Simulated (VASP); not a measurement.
Write the native input for VASP 6.6.1 that does the following.

| Item | Value |
| --- | --- |
| Task | single point |
| Functional | PBEsol |
| Potentials or basis | VASP PAW PBE potentials, release 64 (Cu, O) |
| Cutoff | 600 eV |
| k mesh | 8 × 8 × 8 |
| Occupations | gaussian, width 0.02 eV |
| Spin | no spin polarisation |
| Dipole correction | no |
| Further INCAR settings | ALGO = Normal; EDIFF = 1e-06; NBANDS = 37 |

The structure of Cu2O lies in POSCAR:

```
Cu2O
1.0
    4.1379057469      0.0000000000      0.0000000000
    0.0000000000      4.2434645669      0.0000000000
    0.0000000000      0.0000000000      4.2434645669
Cu O
4 2
Direct
    0.2500000000      0.2500000000      0.2500000000
    0.2500000000      0.7500000000      0.7500000000
    0.7500000000      0.7500000000      0.2500000000
    0.7500000000      0.2500000000      0.7500000000
    0.0000000000      0.0000000000      0.0000000000
    0.5000000000      0.5000000000      0.5000000000
```

This cell differs from its parent crystal: uniaxial strain along a: -2.0 %.

One way to write it, as run:

INCAR

```
ALGO = Normal ; EDIFF = 1E-6
ENCUT = 600 ; GGA = PS
GGA_COMPAT = F ; ISIF = 2
ISMEAR = 0 ; LASPH = T
LCHARG = F ; LREAL = F
LWAVE = F ; NBANDS = 37
NELM = 120 ; PREC = Accurate
SIGMA = 0.02
```

KPOINTS

```
k-points
0
Gamma
  8 8 8
```

Potentials or basis: VASP PAW PBE potentials, release 64 (Cu, O).

Command:

```sh
$ cat potpaw_PBE.64/Cu/POTCAR potpaw_PBE.64/O/POTCAR > POTCAR
$ mpirun -np 1 vasp_std > vasp.out
```

Results of the run:

```yaml
Pressure: 2.2 GPa
Band_gap_on_the_k_mesh: 0.55 eV
```

Caveat: the cell differs from its parent crystal (uniaxial strain along a: -2.0 %); semilocal functionals underestimate gaps, and a narrow one can read as zero; the PAW data sets were made with another functional, which shifts forces and pressure a little.

Run time: 6.8 min on 1 thread of Oxide Virtual Turin-like Processor, on a shared host, peak memory 0.3 GiB.
